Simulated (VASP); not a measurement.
Wanted: the native input for a VASP 6.6.1 run.

```yaml
Task: single point
Functional: r2SCAN
Potentials_or_basis: VASP PAW PBE potentials, release 64 (Mn_pv, O)
Cutoff: 520 eV
k_mesh: 3 × 3 × 4
Occupations: fermi-dirac, width 0.02 eV
Spin: collinear spin, ferromagnetic start
Starting_moments: "[4.5, 4.5, 4.5, 4.5, 4.5, 4.5, 0.0, 0.0, 0.0, 0.0, 0.0, 0.0, 0.0, 0.0] μB"
Hubbard_terms: Mn d U = 3.1 eV
Dipole_correction: no
Further_INCAR_settings: ALGO = Normal; EDIFF = 1e-07; NBANDS = 80; ISYM = 0
```

Mn3O4:

```
Mn O
1.0
    -2.88000    2.88000    4.73000
     2.88000   -2.88000    4.73000
     2.88000    2.88000   -4.73000
Mn O
6 8
Direct
  0.00000 0.00000 0.00000
  0.75000 0.25000 0.50000
  0.87500 0.62500 0.25000
  0.37500 0.62500 0.25000
  0.37500 0.62500 0.75000
  0.37500 0.12500 0.75000
  0.59800 0.38400 0.21400
  0.13400 0.42000 0.28600
  0.17000 0.38400 0.78600
  0.13400 0.84800 0.71400
  0.15200 0.86600 0.28600
  0.61600 0.40200 0.78600
  0.58000 0.86600 0.71400
  0.61600 0.83000 0.21400
```

The input as run:

POSCAR

```
Mn3O4
1.0
   -2.8800000000      2.8800000000      4.7300000000
    2.8800000000     -2.8800000000      4.7300000000
    2.8800000000      2.8800000000     -4.7300000000
Mn O
6 8
Direct
    0.0000000000      0.0000000000      0.0000000000
    0.7500000000      0.2500000000      0.5000000000
    0.8750000000      0.6250000000      0.2500000000
    0.3750000000      0.6250000000      0.2500000000
    0.3750000000      0.6250000000      0.7500000000
    0.3750000000      0.1250000000      0.7500000000
    0.5980000000      0.3840000000      0.2140000000
    0.1340000000      0.4200000000      0.2860000000
    0.1700000000      0.3840000000      0.7860000000
    0.1340000000      0.8480000000      0.7140000000
    0.1520000000      0.8660000000      0.2860000000
    0.6160000000      0.4020000000      0.7860000000
    0.5800000000      0.8660000000      0.7140000000
    0.6160000000      0.8300000000      0.2140000000
```

INCAR.step1

```
SYSTEM = Mn3O4
ALGO = Normal
EDIFF = 1E-4
ENCUT = 520
GGA = PE
ISMEAR = -1
ISPIN = 2
ISYM = 0
KPAR = 2
LASPH = .TRUE.
LCHARG = .FALSE.
LDAU = .TRUE.
LDAUJ = 0 0
LDAUL = 2 -1
LDAUTYPE = 2
LDAUU = 3.1 0
LMAXMIX = 4
LREAL = .FALSE.
LWAVE = .TRUE.
MAGMOM = 4.5 4.5 4.5 4.5 4.5 4.5 0 0 0 0 0 0 0 0
NBANDS = 80
NELM = 150
PREC = Accurate
SIGMA = 0.02
```

INCAR.step2

```
SYSTEM = Mn3O4
ALGO = Normal
EDIFF = 1E-7
ENCUT = 520
ISIF = 2
ISMEAR = -1
ISPIN = 2
ISTART = 1
ISYM = 0
KPAR = 2
LASPH = .TRUE.
LCHARG = .FALSE.
LDAU = .TRUE.
LDAUJ = 0 0
LDAUL = 2 -1
LDAUPRINT = 1
LDAUTYPE = 2
LDAUU = 3.1 0
LMAXMIX = 4
LMIXTAU = .TRUE.
LORBIT = 11
LREAL = .FALSE.
LWAVE = .FALSE.
MAGMOM = 4.5 4.5 4.5 4.5 4.5 4.5 0 0 0 0 0 0 0 0
METAGGA = R2SCAN
NBANDS = 80
NELM = 150
PREC = Accurate
SIGMA = 0.02
```

KPOINTS

```
k-points
0
G
  3 3 4
  0 0 0
```

Potentials or basis: VASP PAW PBE potentials, release 64 (Mn_pv, O).

Run with:

```console
$ cat potpaw_PBE.64/Mn_pv/POTCAR potpaw_PBE.64/O/POTCAR > POTCAR
$ cp INCAR.step1 INCAR
$ mpirun -np 2 vasp_std > vasp.out
$ cp INCAR.step2 INCAR
$ mpirun -np 2 vasp_std > vasp.out
```

Results of the run:

- Pressure: 9.2 GPa
- Largest force: 1.577 eV/Å
- Band gap on the k mesh: 1.28 eV (least direct gap 1.67 eV)
- Net moment: 26.00 μB per cell
- Site moments: Mn +4.61, +3.90 (each value once); O +0.03 μB
- Valence electrons inside the program's atomic spheres: Mn 11.33, 11.55 (each value once); O 5.10

Caveat: the stress differs along the axes, from 2 to 13 GPa; the PAW data sets were made with another functional, which shifts forces and pressure a little; the run started ferromagnetic, and an antiferromagnetic order may lie lower in energy.

Wall time 13 min on 2 MPI ranks on Intel(R) Xeon(R) 6975P-C (Granite Rapids) (shared host), peak memory 0.64 GiB a rank.
